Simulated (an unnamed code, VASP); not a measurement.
## Ge in VASP and in the unnamed code

```
CELL_PARAMETERS angstrom
-2.62367 2.62663 1.44879
2.62663 -2.62367 1.44879
2.63881 2.63881 -1.44338
ATOMIC_POSITIONS crystal
Ge 0.99992 0.00008 0.00000
Ge 0.75008 0.24992 0.50000
```

Alike in both runs: task single point; functional PBE; k mesh 14 × 14 × 10; occupations fermi-dirac, width 0.1 eV; no spin polarisation.

|  | VASP | unnamed code |
| --- | --- | --- |
| version | VASP 6.6.1 | unnamed code |
| potentials or method | VASP PAW PBE potentials, release 64 (Ge_d) | plane waves (420 eV) with PAW, scalar-relativistic |
| plane-wave cutoff (eV) | 520 | 420 |
| valence electrons in the cell | 28 | 28 |

VASP gave:

| Property | Result |
| --- | --- |
| pressure (GPa) | -2.6 |
| traceless stress, the component that is largest in VASP (GPa) | -0.34 |

**Question.** Estimate the unnamed code's values.

**Answer.** Pressure (GPa): -2.4; traceless stress, the component that is largest in VASP (GPa): -0.35.

How long it took:

|  | VASP | unnamed code |
| --- | --- | --- |
| wall time | not given | 33 s |
| run on | 1 core | 1 thread |
| processor | Intel Xeon 6975P-C (Granite Rapids) | Intel Xeon Platinum 8259CL (Skylake/Cascade Lake) |
| launch command | `mpirun -np 1 vasp_std > vasp.out` | `dft run input.yaml --threads 1 --pin off --max-ram 3584MiB --backend cpu --events-out ev --progress --plain --runs-dir out` |

Each time is that of a single run on a shared host, so it is rough. A run may also have computed things that aren't shown. The unnamed code was a development build.
